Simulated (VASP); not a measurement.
Co, 2 atoms in the cell. Symmetry: P6_3/mmc, No. 194, hexagonal system. The conventional cell has a = 2.507 Å, b = 2.507 Å, c = 4.069 Å, α = 90.00°, β = 90.00°, γ = 120.00°. Co (site symmetry -6m2) has 12 Co at 2.50 to 2.51 Å within 3.3 Å. 

| Item | Value |
| --- | --- |
| Program | VASP 6.6.1 |
| Task | single point |
| Functional | PBE |
| Potentials or basis | VASP PAW PBE potentials, release 64 (Co) |
| Cutoff | 600 eV |
| k mesh | 4 × 4 × 2 |
| Occupations | gaussian, width 0.1 eV |
| Spin | non-collinear spin, typed start |
| Starting moments | [[0.0, 0.0, 1.8], [-0.0, -0.0, -1.8]] μB |
| Dipole correction | no |
| Further INCAR settings | ALGO = Normal; EDIFF = 1e-06; NBANDS = 30 |

Potentials or basis: VASP PAW PBE potentials, release 64 (Co).

The run is started by

```console
$ cat potpaw_PBE.64/Co/POTCAR > POTCAR
$ mpirun -np 1 vasp_ncl > vasp.out
```

Hardware: 1 thread of Intel(R) Xeon(R) Processor (Emerald Rapids) (shared host).

Estimate the wall time of this run.

Run time: 110 s on 1 thread of Intel(R) Xeon(R) Processor (Emerald Rapids) (shared host), peak memory 0.21 GiB. Counts: scf iterations 69, k points 10.
